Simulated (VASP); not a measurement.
# Li2BeGeTe4 (I-42m) in VASP: single point with r2SCAN

Aim: the single point of Li2BeGeTe4 with r2SCAN.

All numbers are computed with VASP 6.6.1; they aren't measurements. Logs are shortened: lines on timing, memory, paths and dates and some standing lists are left out, and cuts for length are marked.

### 1 The cell of the first run

It takes space group I-42m (No. 121, tetragonal). The conventional cell has a = 5.961 Å, b = 5.961 Å, c = 13.253 Å, α = 90.00°, β = 90.00°, γ = 90.00°. Li (site symmetry -4) has 4 Te at 2.76 Å within 3.6 Å. Within 3.3 Å of Be (site symmetry -42m) lie 4 Te at 2.54 Å. Within 3.5 Å of Ge (site symmetry -42m) lie 4 Te at 2.67 Å. Within 3.3 Å of Te (site symmetry m) lie 1 Be at 2.54 Å and 1 Ge at 2.67 Å and 2 Li at 2.76 Å.

### 2 Single point, r2SCAN (29.43 Å³/atom)

Contents of POSCAR:

```
Li2BeGeTe4
1.0
   -2.9805568371      2.9805568371      6.6263797703
    2.9805568371     -2.9805568371      6.6263797703
    2.9805568371      2.9805568371     -6.6263797703
Li Be Ge Te
2 1 1 4
Direct
    0.7500000000      0.2500000000      0.5000000000
    0.2500000000      0.7500000000      0.5000000000
    0.0000000000      0.0000000000      0.0000000000
    0.5000000000      0.5000000000      0.0000000000
    0.8754050380      0.8754050380      0.5199010201
    0.1245949620      0.6444959820      0.0000000000
    0.6444959820      0.1245949620      0.0000000000
    0.3555040180      0.3555040180      0.4800989799
```

Contents of INCAR.step1:

```
PREC = Accurate ; ENCUT = 520
ISMEAR = 0 ; SIGMA = 0.01
LREAL = False ; LASPH = True
NELM = 100 ; NBANDS = 33
GGA = PE ; ALGO = Normal
EDIFF = 1E-4 ; LWAVE = True
LCHARG = False
```

Contents of INCAR.step2:

```
PREC = Accurate ; ENCUT = 520
EDIFF = 1E-6 ; ISMEAR = 0
SIGMA = 0.01 ; LREAL = False
LASPH = True ; NELM = 100
ALGO = Normal ; ISIF = 2
LWAVE = False ; LCHARG = False
METAGGA = R2SCAN ; LMIXTAU = True
NBANDS = 33 ; ISTART = 1
```

Contents of KPOINTS:

```
regular mesh
0
Gamma
  6 6 6
```

Potentials or basis: VASP PAW PBE potentials, release 64 (Li_sv, Be, Ge_d, Te).

Started as:

```
$ cat potpaw_PBE.64/Li_sv/POTCAR potpaw_PBE.64/Be/POTCAR potpaw_PBE.64/Ge_d/POTCAR potpaw_PBE.64/Te/POTCAR > POTCAR
$ cp INCAR.step1 INCAR
$ mpirun -np 1 vasp_std > vasp.out
$ cp INCAR.step2 INCAR
$ mpirun -np 1 vasp_std > vasp.out
```

OUTCAR:

```text
PREC = Accurate
   ENCUT = 520
   EDIFF = 1E-6
   ISMEAR = 0
   LREAL = False
   LASPH = True
   NELM = 100
   ISIF = 2
   METAGGA = R2SCAN
   ISTART = 1

 ion  position               nearest neighbor table
   1  0.750  0.250  0.500-   8 2.76   6 2.76   7 2.76   5 2.76
   2  0.250  0.750  0.500-   8 2.76   7 2.76   6 2.76   5 2.76
   3  0.000  0.000  0.000-   5 2.54   6 2.54   7 2.54   8 2.54
   4  0.500  0.500  0.000-   5 2.67   6 2.67   7 2.67   8 2.67
   5  0.875  0.875  0.520-   3 2.54   4 2.67   1 2.76   2 2.76
   6  0.125  0.644  0.000-   3 2.54   4 2.67   2 2.76   1 2.76
   7  0.644  0.125  0.000-   3 2.54   4 2.67   1 2.76   2 2.76
   8  0.356  0.356  0.480-   3 2.54   4 2.67   2 2.76   1 2.76

  LATTYP: Found a body centered tetragonal cell.
 ALAT       =     5.9611136742
 C/A-ratio  =     2.2232019493

  Lattice vectors:

 A1 = (  -2.9805568371,   2.9805568371,   6.6263797703)
 A2 = (   2.9805568371,  -2.9805568371,   6.6263797703)
 A3 = (   2.9805568371,   2.9805568371,  -6.6263797703)

Analysis of symmetry for initial positions (statically):
=====================================================================
 Subroutine PRICEL returns:
 Original cell was already a primitive cell.

 Routine SETGRP: Setting up the symmetry group for a
 body centered tetragonal supercell.

 Subroutine GETGRP returns: Found  8 space group operations
 (whereof  8 operations were pure point group operations)
 out of a pool of 16 trial point group operations.

The static configuration has the point symmetry D_2d.

Analysis of symmetry for dynamics (positions and initial velocities):
=====================================================================
 Subroutine PRICEL returns:
 Original cell was already a primitive cell.

 Routine SETGRP: Setting up the symmetry group for a
 body centered tetragonal supercell.

 Subroutine GETGRP returns: Found  8 space group operations
 (whereof  8 operations were pure point group operations)
 out of a pool of 16 trial point group operations.

The dynamic configuration has the point symmetry D_2d.

 Subroutine INISYM returns: Found  8 space group operations
 (whereof  8 operations are pure point group operations),
 and found     1 'primitive' translations

----------------------------------------------------------------------------------------

                                     Primitive cell

  volume of cell :     235.4676

  direct lattice vectors                    reciprocal lattice vectors
    -2.980556837  2.980556837  6.626379770     0.000000000  0.167753889  0.075455983
     2.980556837 -2.980556837  6.626379770     0.167753889  0.000000000  0.075455983
     2.980556837  2.980556837 -6.626379770     0.167753889  0.167753889  0.000000000

  length of vectors
     7.853428995  7.853428995  7.853428995     0.183942851  0.183942851  0.237239825

  position of ions in fractional coordinates (direct lattice)
     0.750000000  0.250000000  0.500000000
     0.250000000  0.750000000  0.500000000
     0.000000000  0.000000000  0.000000000
     0.500000000  0.500000000  0.000000000
     0.875405038  0.875405038  0.519901020
     0.124594962  0.644495982  0.000000000
     0.644495982  0.124594962  0.000000000
     0.355504018  0.355504018  0.480098980

  ion indices of the primitive-cell ions
   primitive index   ion index
                 1           1
                 2           2
                 3           3
                 4           4
                 5           5
                 6           6
                 7           7
                 8           8

----------------------------------------------------------------------------------------

 KPOINTS: regular mesh

Automatic generation of k-mesh.
 Grid dimensions read from file:
 generate k-points for:    6    6    6

 Generating k-lattice:

  Cartesian coordinates                     Fractional coordinates (reciprocal lattice)
     0.000000000  0.027958981  0.012575997     0.166666667 -0.000000000  0.000000000
     0.027958981  0.000000000  0.012575997    -0.000000000  0.166666667  0.000000000
     0.027958981  0.027958981  0.000000000     0.000000000  0.000000000  0.166666667

  Length of vectors
     0.030657142  0.030657142  0.039539971

  Shift w.r.t. Gamma in fractional coordinates (k-lattice)
     0.000000000  0.000000000  0.000000000

 Subroutine IBZKPT returns following result:
 ===========================================

 Found     30 irreducible k-points:

 Following reciprocal coordinates:
            Coordinates               Weight
  0.000000  0.000000  0.000000      1.000000
  0.166667  0.000000  0.000000      8.000000
  0.333333  0.000000  0.000000      8.000000
  0.500000 -0.000000  0.000000      4.000000
  0.166667  0.166667  0.000000      8.000000
  0.333333  0.166667  0.000000     16.000000
[... 16 lines left out ...]
 -0.333333 -0.333333  0.166667      8.000000
 -0.166667 -0.333333  0.166667      8.000000
 [... further k-points ...]
   k-points           NKPTS =     30   k-points in BZ     NKDIM =     30   number of bands    NBANDS=     33
   number of dos      NEDOS =    301   number of ions     NIONS =      8
   total plane-waves  NPLWV = 216000
   dimension x,y,z NGX =    60 NGY =   60 NGZ =   60
   dimension x,y,z NGXF=   120 NGYF=  120 NGZF=  120
   ions per type =               2   1   1   4
   NGX,Y,Z   is equivalent  to a cutoff of  12.70, 12.70, 12.70 a.u.
   NGXF,Y,Z  is equivalent  to a cutoff of  25.40, 25.40, 25.40 a.u.
 SYSTEM =  unknown system
   PREC   = accura    normal or accurate (medium, high low for compatibility)
   ISTART =      1    job   : 0-new  1-cont  2-samecut
   ICHARG =      0    charge: 1-file 2-atom 10-const
   ISPIN  =      1    spin polarized calculation?
   LNONCOLLINEAR =      F non collinear calculations
   LSORBIT =      F    spin-orbit coupling
   LASPH  =      T    aspherical Exc in radial PAW
   ENCUT  =  520.0 eV  38.22 Ry    6.18 a.u.  14.60 14.60 14.60*2*pi/ulx,y,z
   NELM   =    100;   NELMIN=  2; NELMDL=  0     # of ELM steps
   EDIFF  = 0.1E-05   stopping-criterion for ELM
   LREAL  =      F    real-space projection
   EDIFFG = 0.1E-04   stopping-criterion for IOM
   NSW    =      0    number of steps for IOM
   IBRION =     -1    ionic relax: 0-MD 1-quasi-New 2-CG
   NFREE  =      0    steps in history (QN), initial steepest desc. (CG)
   ISIF   =      2    stress and relaxation
   ISYM   =      2    0-nonsym 1-usesym 2-fastsym
   POTIM  = 0.5000    time-step for ionic-motion
   TEBEG  =    0.0;   TEEND  =   0.0 temperature during run
   PSTRESS=    0.0 pullay stress
   NELECT =      46.0000    total number of electrons
   NUPDOWN=      -1.0000    fix difference up-down
   EMIN   =  10.00;   EMAX   =-10.00  energy-range for DOS
   EFERMI =   0.00;   METHOD = LEGACY
   ISMEAR =     0;   SIGMA  =   0.01  broadening in eV -4-tet -1-fermi 0-gaus
   EFERMI_NEDOS =   21; number of points for ismear=-14 and -15
   IALGO  =     38    algorithm
   IMIX   =      4    mixing-type and parameters
     AMIX     =   0.40;   BMIX     =  1.00
     AMIX_MAG =   1.60;   BMIX_MAG =  1.00
  volume/ion in A,a.u.               =      29.43       198.63
  Fermi-wavevector in a.u.,A,eV,Ry     =   0.949913  1.795075 12.277003  0.902334
  Thomas-Fermi vector in A             =   2.078240
   LORBIT       =      0    0 simple, 1 ext, 2 COOP (PROOUT), +10 PAW based schemes
   METAGGA = R2SCAN    functional components
   LHFCALC =     F    Hartree Fock is set to
   AEXX    =    0.0000 exact exchange contribution
   IVDW    =     0    specifies the selected vdW correction
   LEPSILON=     F    determine dielectric tensor
   LRPA    =     F    only Hartree local field effects (RPA)
 non-spin polarized calculation
 Gauss-broadening in eV      SIGMA  =   0.01
  energy-cutoff  :      520.00
  volume of cell :      235.47
 maximum number of plane-waves:      6364
 NGX is ok and might be reduce to    60

 number of electron      45.9999987 magnetization

 Free energy of the ion-electron system (eV)
  ---------------------------------------------------
  ext. energy  EPLUGINS =         0.00000000
  ---------------------------------------------------
  free energy    TOTEN  =      -128.95260613 eV

  energy without entropy =     -128.95260613  energy(sigma->0) =     -128.95260613

 E-fermi :   2.8887     XC(G=0):  -8.5445

 val. band max:        2.8136016455   @ k =  -0.1667   0.1667   0.0000
 cond. band min:       3.1678693802   @ k =   0.5000   0.5000   0.0000
 fundamental gap:      0.3542677347
 Fermi energy:         2.8886738354

 k-point     1 :       0.0000    0.0000    0.0000
  band No.  band energies     occupation
      1     -44.2774      2.00000
      2     -44.2772      2.00000
      3     -23.0173      2.00000
      4     -23.0173      2.00000
      5     -23.0072      2.00000
      6     -23.0025      2.00000
[... 25 lines left out ...]
     32       7.7675      0.00000
     33       8.2851      0.00000

 k-point     2 :       0.1667    0.0000    0.0000
  band No.  band energies     occupation
      1     -44.2774      2.00000
      2     -44.2772      2.00000
      3     -23.0173      2.00000
      4     -23.0173      2.00000
      5     -23.0072      2.00000
      6     -23.0025      2.00000
[... 25 lines left out ...]
     32       8.1337      0.00000
     33       8.5255      0.00000

 k-point     3 :       0.3333    0.0000    0.0000
  band No.  band energies     occupation
      1     -44.2774      2.00000
      2     -44.2772      2.00000
      3     -23.0173      2.00000
      4     -23.0173      2.00000
      5     -23.0072      2.00000
      6     -23.0025      2.00000
[... 25 lines left out ...]
     32       8.8173      0.00000
     33       9.1154      0.00000

 k-point     4 :       0.5000   -0.0000    0.0000
  band No.  band energies     occupation
      1     -44.2773      2.00000
      2     -44.2773      2.00000
      3     -23.0173      2.00000
      4     -23.0173      2.00000
      5     -23.0072      2.00000
      6     -23.0025      2.00000
[... 25 lines left out ...]
     32       8.6008      0.00000
     33       8.6729      0.00000

 k-point     5 :       0.1667    0.1667    0.0000
  band No.  band energies     occupation
      1     -44.2774      2.00000
      2     -44.2772      2.00000
      3     -23.0173      2.00000
      4     -23.0173      2.00000
      5     -23.0072      2.00000
      6     -23.0025      2.00000
[... 604 lines left out ...]
 k-point    22 :      -0.1667    0.5000    0.1667
  band No.  band energies     occupation
      1     -44.2773      2.00000
      2     -44.2773      2.00000
      3     -23.0173      2.00000
      4     -23.0173      2.00000
      5     -23.0072      2.00000
      6     -23.0025      2.00000
[... 25 lines left out ...]
     32       8.8388      0.00000
     33       9.2794      0.00000

 k-point    23 :      -0.3333   -0.3333    0.1667
  band No.  band energies     occupation
      1     -44.2774      2.00000
      2     -44.2772      2.00000
      3     -23.0173      2.00000
      4     -23.0173      2.00000
      5     -23.0072      2.00000
      6     -23.0025      2.00000
[... 25 lines left out ...]
     32       8.5900      0.00000
     33       9.2465      0.00000

 k-point    24 :      -0.1667   -0.3333    0.1667
  band No.  band energies     occupation
      1     -44.2774      2.00000
      2     -44.2772      2.00000
      3     -23.0173      2.00000
      4     -23.0173      2.00000
      5     -23.0072      2.00000
      6     -23.0025      2.00000
[... 25 lines left out ...]
     32       8.5783      0.00000
     33       8.8531      0.00000

 [... further k-points ...]
[... 5 lines left out ...]
  --------------------------------------------------------------------------------------
  -------------------------------------------------------------------------------------
  Total       -2.9939116     -2.9939116     -3.1203666      0.0000000      0.0000000      0.0000000
  in kB      -20.3712850    -20.3712850    -21.2317146      0.0000000      0.0000000      0.0000000
  external PRESSURE =     -20.6580949 kB  Pullay stress =       0.0000000 kB

 VOLUME and BASIS-vectors are now :
 -----------------------------------------------------------------------------
  energy-cutoff  :      520.00
  volume of cell :      235.47
      direct lattice vectors                 reciprocal lattice vectors
    -2.980556837  2.980556837  6.626379770     0.000000000  0.167753889  0.075455983
     2.980556837 -2.980556837  6.626379770     0.167753889  0.000000000  0.075455983
     2.980556837  2.980556837 -6.626379770     0.167753889  0.167753889  0.000000000

 POSITION                                       TOTAL-FORCE (eV/Angst)
 -----------------------------------------------------------------------------------
      0.00000      2.98056      3.31319         0.000000     -0.000000      0.000000
      2.98056      0.00000      3.31319         0.000000     -0.000000      0.000000
      0.00000      0.00000      0.00000         0.000000     -0.000000      0.000000
      0.00000      0.00000      6.62638         0.000000     -0.000000      0.000000
      1.54959      1.54959      8.15647        -0.059727     -0.059727     -0.201272
      1.54959     -1.54959      5.09629        -0.059727      0.059727      0.201272
     -1.54959      1.54959      5.09629         0.059727     -0.059727      0.201272
      1.43096      1.43096      1.53009         0.059727      0.059727     -0.201272
 -----------------------------------------------------------------------------------
    total drift:                               -0.000151     -0.000151     -0.000080

  FREE ENERGIE OF THE ION-ELECTRON SYSTEM (eV)
  ---------------------------------------------------
  free  energy   TOTEN  =      -128.9526061297 eV

  energy  without entropy=     -128.9526061297  energy(sigma->0) =     -128.95260613
```

Wall time 13 min (1 thread of Intel Xeon Platinum 8488C (Sapphire Rapids), shared host); peak memory 0.7 GiB.

What came out:

```
Free energy            : -128.9526 eV
Largest force          : 0.218 eV/Å
Band gap on the k mesh : 0.35 eV (least direct gap 0.41 eV)
```

Forces in eV/Å, atoms in the order of the input:
```
Li   0.000  0.000  0.000
Li   0.000  0.000  0.000
Be   0.000  0.000  0.000
Ge   0.000  0.000  0.000
Te  -0.060 -0.060 -0.201
Te  -0.060  0.060  0.201
Te   0.060 -0.060  0.201
Te   0.060  0.060 -0.201
```

Caveat: the cutoff is under 1.25 times the usual one of these potentials, so pressure, stress and relaxed cells hold a basis-set (Pulay) error; semilocal functionals underestimate gaps, and a narrow one can read as zero; the PAW data sets were made with another functional, which shifts forces and pressure a little; spin-orbit coupling is left out, which moves the levels of the heavy elements. A k mesh can miss the band edges.
